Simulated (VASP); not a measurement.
# CsBr (Fm-3m) in VASP: single point with PBEsol

Aim: the single point of CsBr with PBEsol.

All numbers are computed with VASP 6.6.1; they aren't measurements. Logs are shortened: lines on timing, memory, paths and dates and some standing lists are left out, and cuts for length are marked.

### 1 The cell of the first run

Symmetry: Fm-3m, No. 225, cubic system. Conventional cell: a = 7.352 Å, b = 7.352 Å, c = 7.352 Å, α = 90.00°, β = 90.00°, γ = 90.00°. Within 4.8 Å of Cs (site symmetry m-3m) lie 6 Br at 3.68 Å. Br (site symmetry m-3m) has 6 Cs at 3.68 Å within 4.8 Å.

### 2 Single point, PBEsol

INCAR

```
SYSTEM = CsBr
  PREC = Accurate
  ENCUT = 500
  EDIFF = 1E-6
  ISMEAR = -1
  SIGMA = 0.1
  LREAL = .FALSE.
  LASPH = .TRUE.
  NELM = 120
  ALGO = Normal
  ISIF = 2
  LWAVE = .FALSE.
  LCHARG = .FALSE.
  GGA = PS
  NBANDS = 15
  GGA_COMPAT = .FALSE.
```

KPOINTS

```
Automatic mesh
0
G
  6 6 6
  0 0 0
```

POSCAR

```
CsBr
1.0
    0.0000000000      3.6758110000      3.6758110000
    3.6758110000      0.0000000000      3.6758110000
    3.6758110000      3.6758110000      0.0000000000
Cs Br
1 1
Direct
    0.0000000000      0.0000000000      0.0000000000
    0.5000000000      0.5000000000      0.5000000000
```

Potentials or basis: VASP PAW PBE potentials, release 64 (Cs_sv, Br).

Launch:

```bash
$ cat potpaw_PBE.64/Cs_sv/POTCAR potpaw_PBE.64/Br/POTCAR > POTCAR
$ mpirun -np 1 vasp_std > vasp.out
```

OUTCAR:

```text
SYSTEM = CsBr
   PREC = Accurate
   ENCUT = 500
   EDIFF = 1E-6
   ISMEAR = -1
   LREAL = .FALSE.
   LASPH = .TRUE.
   NELM = 120
   ISIF = 2
   GGA = PS

 ion  position               nearest neighbor table
   1  0.000  0.000  0.000-
   2  0.500  0.500  0.500-

  LATTYP: Found a face centered cubic cell.
 ALAT       =     7.3516220000

  Lattice vectors:

 A1 = (   0.0000000000,   3.6758110000,   3.6758110000)
 A2 = (   3.6758110000,   0.0000000000,   3.6758110000)
 A3 = (   3.6758110000,   3.6758110000,   0.0000000000)

Analysis of symmetry for initial positions (statically):
=====================================================================
 Subroutine PRICEL returns:
 Original cell was already a primitive cell.

 Routine SETGRP: Setting up the symmetry group for a
 face centered cubic supercell.

 Subroutine GETGRP returns: Found 48 space group operations
 (whereof 48 operations were pure point group operations)
 out of a pool of 48 trial point group operations.

The static configuration has the point symmetry O_h .

Analysis of symmetry for dynamics (positions and initial velocities):
=====================================================================
 Subroutine PRICEL returns:
 Original cell was already a primitive cell.

 Routine SETGRP: Setting up the symmetry group for a
 face centered cubic supercell.

 Subroutine GETGRP returns: Found 48 space group operations
 (whereof 48 operations were pure point group operations)
 out of a pool of 48 trial point group operations.

The dynamic configuration has the point symmetry O_h .

 Subroutine INISYM returns: Found 48 space group operations
 (whereof 48 operations are pure point group operations),
 and found     1 'primitive' translations

----------------------------------------------------------------------------------------

                                     Primitive cell

  volume of cell :      99.3321

  direct lattice vectors                    reciprocal lattice vectors
     0.000000000  3.675811000  3.675811000    -0.136024404  0.136024404  0.136024404
     3.675811000  0.000000000  3.675811000     0.136024404 -0.136024404  0.136024404
     3.675811000  3.675811000  0.000000000     0.136024404  0.136024404 -0.136024404

  length of vectors
     5.198381769  5.198381769  5.198381769     0.235601179  0.235601179  0.235601179

  position of ions in fractional coordinates (direct lattice)
     0.000000000  0.000000000  0.000000000
     0.500000000  0.500000000  0.500000000

  ion indices of the primitive-cell ions
   primitive index   ion index
                 1           1
                 2           2

----------------------------------------------------------------------------------------

 KPOINTS: Automatic mesh

Automatic generation of k-mesh.
 Grid dimensions read from file:
 generate k-points for:    6    6    6

 Generating k-lattice:

  Cartesian coordinates                     Fractional coordinates (reciprocal lattice)
    -0.022670734  0.022670734  0.022670734     0.166666667  0.000000000  0.000000000
     0.022670734 -0.022670734  0.022670734     0.000000000  0.166666667  0.000000000
     0.022670734  0.022670734 -0.022670734     0.000000000  0.000000000  0.166666667

  Length of vectors
     0.039266863  0.039266863  0.039266863

  Shift w.r.t. Gamma in fractional coordinates (k-lattice)
     0.000000000  0.000000000  0.000000000

 Subroutine IBZKPT returns following result:
 ===========================================

 Found     16 irreducible k-points:

 Following reciprocal coordinates:
            Coordinates               Weight
  0.000000  0.000000  0.000000      1.000000
  0.166667  0.000000  0.000000      8.000000
  0.333333  0.000000  0.000000      8.000000
  0.500000  0.000000  0.000000      4.000000
  0.166667  0.166667  0.000000      6.000000
  0.333333  0.166667  0.000000     24.000000
[... 8 lines left out ...]
 -0.333333  0.333333  0.166667     24.000000
 -0.333333  0.500000  0.166667     12.000000
   k-points           NKPTS =     16   k-points in BZ     NKDIM =     16   number of bands    NBANDS=     15
   number of dos      NEDOS =    301   number of ions     NIONS =      2
   total plane-waves  NPLWV =  64000
   dimension x,y,z NGX =    40 NGY =   40 NGZ =   40
   dimension x,y,z NGXF=    80 NGYF=   80 NGZF=   80
   ions per type =               1   1
   NGX,Y,Z   is equivalent  to a cutoff of  12.79, 12.79, 12.79 a.u.
   NGXF,Y,Z  is equivalent  to a cutoff of  25.58, 25.58, 25.58 a.u.
 SYSTEM =  CsBr
   PREC   = accura    normal or accurate (medium, high low for compatibility)
   ISTART =      0    job   : 0-new  1-cont  2-samecut
   ICHARG =      2    charge: 1-file 2-atom 10-const
   ISPIN  =      1    spin polarized calculation?
   LNONCOLLINEAR =      F non collinear calculations
   LSORBIT =      F    spin-orbit coupling
   LASPH  =      T    aspherical Exc in radial PAW
   ENCUT  =  500.0 eV  36.75 Ry    6.06 a.u.   9.48  9.48  9.48*2*pi/ulx,y,z
   NELM   =    120;   NELMIN=  2; NELMDL= -5     # of ELM steps
   EDIFF  = 0.1E-05   stopping-criterion for ELM
   LREAL  =      F    real-space projection
   EDIFFG = 0.1E-04   stopping-criterion for IOM
   NSW    =      0    number of steps for IOM
   IBRION =     -1    ionic relax: 0-MD 1-quasi-New 2-CG
   NFREE  =      0    steps in history (QN), initial steepest desc. (CG)
   ISIF   =      2    stress and relaxation
   ISYM   =      2    0-nonsym 1-usesym 2-fastsym
   POTIM  = 0.5000    time-step for ionic-motion
   TEBEG  =    0.0;   TEEND  =   0.0 temperature during run
   PSTRESS=    0.0 pullay stress
   NELECT =      16.0000    total number of electrons
   NUPDOWN=      -1.0000    fix difference up-down
   EMIN   =  10.00;   EMAX   =-10.00  energy-range for DOS
   EFERMI =   0.00;   METHOD = LEGACY
   ISMEAR =    -1;   SIGMA  =   0.10  broadening in eV -4-tet -1-fermi 0-gaus
   EFERMI_NEDOS =   21; number of points for ismear=-14 and -15
   IALGO  =     38    algorithm
   IMIX   =      4    mixing-type and parameters
     AMIX     =   0.40;   BMIX     =  1.00
     AMIX_MAG =   1.60;   BMIX_MAG =  1.00
  volume/ion in A,a.u.               =      49.67       335.16
  Fermi-wavevector in a.u.,A,eV,Ry     =   0.890741  1.683257 10.795139  0.793420
  Thomas-Fermi vector in A             =   2.012471
   LORBIT       =      0    0 simple, 1 ext, 2 COOP (PROOUT), +10 PAW based schemes
   GGA     = PS    functional components
   LHFCALC =     F    Hartree Fock is set to
   AEXX    =    0.0000 exact exchange contribution
   IVDW    =     0    specifies the selected vdW correction
   LEPSILON=     F    determine dielectric tensor
   LRPA    =     F    only Hartree local field effects (RPA)
 non-spin polarized calculation
  energy-cutoff  :      500.00
  volume of cell :       99.33
 maximum number of plane-waves:      2565
 NGX is ok and might be reduce to    40
   NGX = 19   NGY = 19   NGZ = 19

 number of electron      15.9999997 magnetization

 Free energy of the ion-electron system (eV)
  ---------------------------------------------------
  ext. energy  EPLUGINS =         0.00000000
  ---------------------------------------------------
  free energy    TOTEN  =        -6.34560385 eV

  energy without entropy =       -6.34560385  energy(sigma->0) =       -6.34560385

 E-fermi :   0.6340     XC(G=0):  -7.1016

 val. band max:       -1.7402860399   @ k =   0.0000   0.0000   0.0000
 cond. band min:       2.4390434180   @ k =   0.0000   0.0000   0.0000
 fundamental gap:      4.1793294578
 Fermi energy:         0.6339949926

 k-point     1 :       0.0000    0.0000    0.0000
  band No.  band energies     occupation
      1     -21.1406      2.00000
      2     -13.7687      2.00000
      3      -7.8849      2.00000
      4      -7.8849      2.00000
      5      -7.8849      2.00000
      6      -1.7403      2.00000
      7      -1.7403      2.00000
      8      -1.7403      2.00000
      9       2.4390      0.00000
     10       4.6593      0.00000
     11       4.6593      0.00000
     12       4.6593      0.00000
     13       5.4040      0.00000
     14       5.4040      0.00000
     15       8.1169      0.00000

 k-point     2 :       0.1667    0.0000    0.0000
  band No.  band energies     occupation
      1     -21.1360      2.00000
      2     -13.7770      2.00000
      3      -7.9001      2.00000
      4      -7.8868      2.00000
      5      -7.8868      2.00000
      6      -1.9510      2.00000
      7      -1.8313      2.00000
      8      -1.8313      2.00000
      9       3.0032      0.00000
     10       4.5774      0.00000
     11       4.9412      0.00000
     12       4.9412      0.00000
     13       5.7870      0.00000
     14       5.7870      0.00000
     15       8.9383      0.00000

 k-point     3 :       0.3333    0.0000    0.0000
  band No.  band energies     occupation
      1     -21.1269      2.00000
      2     -13.7937      2.00000
      3      -7.9307      2.00000
      4      -7.8907      2.00000
      5      -7.8907      2.00000
      6      -2.2931      2.00000
      7      -2.0010      2.00000
      8      -2.0010      2.00000
      9       4.2403      0.00000
     10       4.6797      0.00000
     11       5.7057      0.00000
     12       5.7057      0.00000
     13       6.7601      0.00000
     14       6.7601      0.00000
     15       8.9489      0.00000
[... 199 lines left out ...]
 k-point    15 :      -0.3333    0.3333    0.1667
  band No.  band energies     occupation
      1     -21.1187      2.00000
      2     -13.7815      2.00000
      3      -8.0442      2.00000
      4      -8.0354      2.00000
      5      -7.9003      2.00000
      6      -2.1880      2.00000
      7      -1.9335      2.00000
      8      -1.9054      2.00000
      9       4.6547      0.00000
     10       4.6617      0.00000
     11       5.7546      0.00000
     12       6.4649      0.00000
     13       7.1108      0.00000
     14       7.6558      0.00000
     15       8.2646      0.00000

 k-point    16 :      -0.3333    0.5000    0.1667
  band No.  band energies     occupation
      1     -21.1176      2.00000
      2     -13.7713      2.00000
      3      -8.1220      2.00000
      4      -8.0383      2.00000
      5      -7.9233      2.00000
      6      -2.0526      2.00000
      7      -1.8648      2.00000
      8      -1.8179      2.00000
      9       3.8877      0.00000
     10       5.3379      0.00000
     11       5.3896      0.00000
     12       6.4261      0.00000
     13       7.0618      0.00000
     14       7.6136      0.00000
     15       8.4441      0.00000

------------------------ aborting loop because EDIFF is reached ----------------------------------------

  FORCE on cell =-STRESS in cart. coord.  units (eV):
  Direction    XX          YY          ZZ          XY          YZ          ZX
  --------------------------------------------------------------------------------------
  -------------------------------------------------------------------------------------
  Total       -0.4076812     -0.4076812     -0.4076812      0.0000000      0.0000000      0.0000000
  in kB       -6.5756969     -6.5756969     -6.5756969      0.0000000      0.0000000      0.0000000
  external PRESSURE =      -6.5756969 kB  Pullay stress =       0.0000000 kB

 VOLUME and BASIS-vectors are now :
 -----------------------------------------------------------------------------
  energy-cutoff  :      500.00
  volume of cell :       99.33
      direct lattice vectors                 reciprocal lattice vectors
     0.000000000  3.675811000  3.675811000    -0.136024404  0.136024404  0.136024404
     3.675811000  0.000000000  3.675811000     0.136024404 -0.136024404  0.136024404
     3.675811000  3.675811000  0.000000000     0.136024404  0.136024404 -0.136024404

 POSITION                                       TOTAL-FORCE (eV/Angst)
 -----------------------------------------------------------------------------------
      0.00000      0.00000      0.00000         0.000000     -0.000000     -0.000000
      3.67581      3.67581      3.67581        -0.000000      0.000000      0.000000
 -----------------------------------------------------------------------------------
    total drift:                                0.000000     -0.000000      0.000000

  FREE ENERGIE OF THE ION-ELECTRON SYSTEM (eV)
  ---------------------------------------------------
  free  energy   TOTEN  =        -6.3456038490 eV

  energy  without entropy=       -6.3456038486  energy(sigma->0) =       -6.34560385
```

Run time: 24 s. Hardware: 1 thread of AMD EPYC 7R43 (Zen 3), shared host; peak memory 0.2 GiB.

What came out:

* Free energy: -6.3456 eV
* Pressure: -0.7 GPa
* Band gap on the k mesh: 4.18 eV

Caveat: the PAW data sets were made with another functional, which shifts forces and pressure a little; spin-orbit coupling is left out, which moves the levels of the heavy elements.
